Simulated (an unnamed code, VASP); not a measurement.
Ge2SbO3: VASP beside the unnamed code

File INCAR:

```
  PREC = Accurate
  ENCUT = 600
  EDIFF = 1E-6
  ISMEAR = 0
  SIGMA = 0.1
  LREAL = False
  LASPH = True
  NELM = 80
  ALGO = Normal
  ISIF = 3
  LWAVE = False
  LCHARG = False
  GGA = PE
  IBRION = 2
  NSW = 90
  EDIFFG = -0.04
```

KPOINTS

```
regular mesh
0
Gamma
  6 6 4
```

POSCAR

```
Ge2SbO3
1.0
    5.1864143200      0.0000000000      0.0000000000
   -2.5932071600      4.4915665500      0.0000000000
    0.0000000000      0.0000000000      4.0989152500
Ge Sb O
2 1 3
Direct
    0.3333333300      0.6666666700      0.0000000000
    0.6666666700      0.3333333300      0.0000000000
    0.0000000000      0.0000000000      0.0000000000
    0.5000000000      0.0000000000      0.5000000000
    0.0000000000      0.5000000000      0.5000000000
    0.5000000000      0.5000000000      0.5000000000
```

Input for the unnamed code:

```yaml
crystal:
  lattice:
    - [5.18641432, 0.0, 0.0]
    - [-2.59320716, 4.49156655, 0.0]
    - [0.0, 0.0, 4.09891525]
  atoms:
    - { symbol: Ge, position: [0.33333333, 0.66666667, 0.0] }
    - { symbol: Ge, position: [0.66666667, 0.33333333, 0.0] }
    - { symbol: Sb, position: [0.0, 0.0, 0.0] }
    - { symbol: O, position: [0.5, 0.0, 0.5] }
    - { symbol: O, position: [0.0, 0.5, 0.5] }
    - { symbol: O, position: [0.5, 0.5, 0.5] }
basis:
  ecutwfc: 420
kpoints:
  mp_grid: { grid: [6, 6, 4] }
hamiltonian:
  xc: pbe
scf:
  occupations: { method: gaussian, width: 0.1 }
  lower_state_search: "off"
output:
  forces: true
  stress: true
  eigenvalues: true
relax:
  adjacent_minimum: "off"
  f_tol: 0.04
  max_steps: 70
  cell: { stress_tol: 0.4 }
```

Change from the starting cell: species swapped into the EuAl3Ag2 type (P6/mmm, No. 191).

Alike in both runs: task relaxation of cell and atoms; functional PBE; k mesh 6 × 6 × 4; occupations gaussian, width 0.1 eV; no spin polarisation.

```csv
,VASP,unnamed code
version,VASP 6.6.1,unnamed code
potentials or method,"VASP PAW PBE potentials, release 64 (Ge_d, Sb, O)","scalar-relativistic, plane waves, PAW"
plane-wave cutoff (eV),600,420
valence electrons in the cell,51,61
```

VASP gave:

* gap on the k mesh at the Fermi level, each at its own relaxed structure (eV): none
* relaxed volume (Å³/atom): 13.91
* relaxed length of the cell vector where the two differ most in proportion (Å): 2.965

Problem. Estimate the unnamed code's values.

Solution. gap on the k mesh at the Fermi level, each at its own relaxed structure (eV): none; relaxed volume (Å³/atom): 13.92; relaxed length of the cell vector where the two differ most in proportion (Å): 2.966.

A gap of «none» marks a metal or a gap that the smearing closes. VASP's potentials hold 51 valence electrons a cell and the unnamed code's 61, so a difference there can come from the potentials and not from the codes.

The k mesh is coarse, so the values compare programs but aren't converged. Spin-orbit coupling is off throughout.

Wall times: PBE cell relaxation in the unnamed code, 44 s on one thread of Intel Xeon 6975P-C (Granite Rapids). The times give a sense of scale, and aren't a controlled comparison. The hosts were shared with other jobs. The unnamed code was a development build.
